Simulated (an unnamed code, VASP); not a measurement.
## BaO: VASP beside the unnamed code

The input INCAR:

```
ALGO = Normal ; EDIFF = 1E-8
ENCUT = 1000 ; GGA_COMPAT = False
ISIF = 2 ; ISMEAR = -1
LASPH = True ; LCHARG = False
LEFG = True ; LREAL = False
LWAVE = False ; NBANDS = 15
NELM = 120 ; PREC = Accurate
SIGMA = 0.02
```

KPOINTS

```
k-points
0
Gamma
  8 8 8
```

Contents of POSCAR:

```
BaO
1.0
    0.0000000000      2.7128332818      2.7128332818
    2.7128332818      0.0000000000      2.7128332818
    2.7128332818      2.7128332818      0.0000000000
Ba O
1 1
Direct
    0.0000000000      0.0000000000      0.0000000000
    0.5000000000      0.5000000000      0.5000000000
```

Input for the unnamed code:

```yaml
crystal:
  lattice:
    - [0.0, 2.7128332818, 2.7128332818]
    - [2.7128332818, 0.0, 2.7128332818]
    - [2.7128332818, 2.7128332818, 0.0]
  atoms:
    - { symbol: Ba, position: [0.0, 0.0, 0.0] }
    - { symbol: O, position: [0.5, 0.5, 0.5] }
kpoints:
  mp_grid: { grid: [8, 8, 8] }
scf:
  occupations: { method: fermi_dirac, width: 0.02 }
hamiltonian:
  xc: lda
  pseudopotentials: { kind: paw }
output:
  forces: true
  stress: true
  eigenvalues: true
  efg: { contact_densities: true }
  write_density: true
  write_potential: true
  elf: true
  volumetric_format: npy
```

Change from the starting cell: volume scaled by 0.96, PAW files.

Alike in both runs: task electric field gradients; functional LDA; k mesh 8 × 8 × 8; occupations fermi-dirac, width 0.02 eV; no spin polarisation.

|  | VASP | unnamed code |
| --- | --- | --- |
| version | VASP 6.6.1 | unnamed code |
| potentials or method | VASP PAW LDA potentials, release 64 (Ba_sv, O_h) | PAW with the unnamed code's default frozen-core files, scalar-relativistic |
| plane-wave cutoff (eV) | 1000 | 420 |
| valence electrons in the cell | 16 | 16 |

|  | VASP | unnamed code | unnamed code less VASP |
| --- | --- | --- | --- |
| gap on the k mesh at the Fermi level (eV) | 1.58 | 1.67 | +0.087 |

LDA's correlation is that of Perdew and Zunger in VASP and of Perdew and Wang (1992) in the unnamed code.

Spin-orbit coupling is off throughout.

How long it took:

- unnamed code: 3 s of wall time on 1 thread of an Intel Xeon Platinum 8488C (Sapphire Rapids), started by `dft run input.yaml --threads 1 --pin off --max-ram 3072MiB --backend cpu --events-out ev --progress --plain --runs-dir out`.

Each time is that of a single run on a host shared with other jobs, which can slow it. A run may also have computed things that aren't shown. The unnamed code was a development build. These times show the scale of the cost.
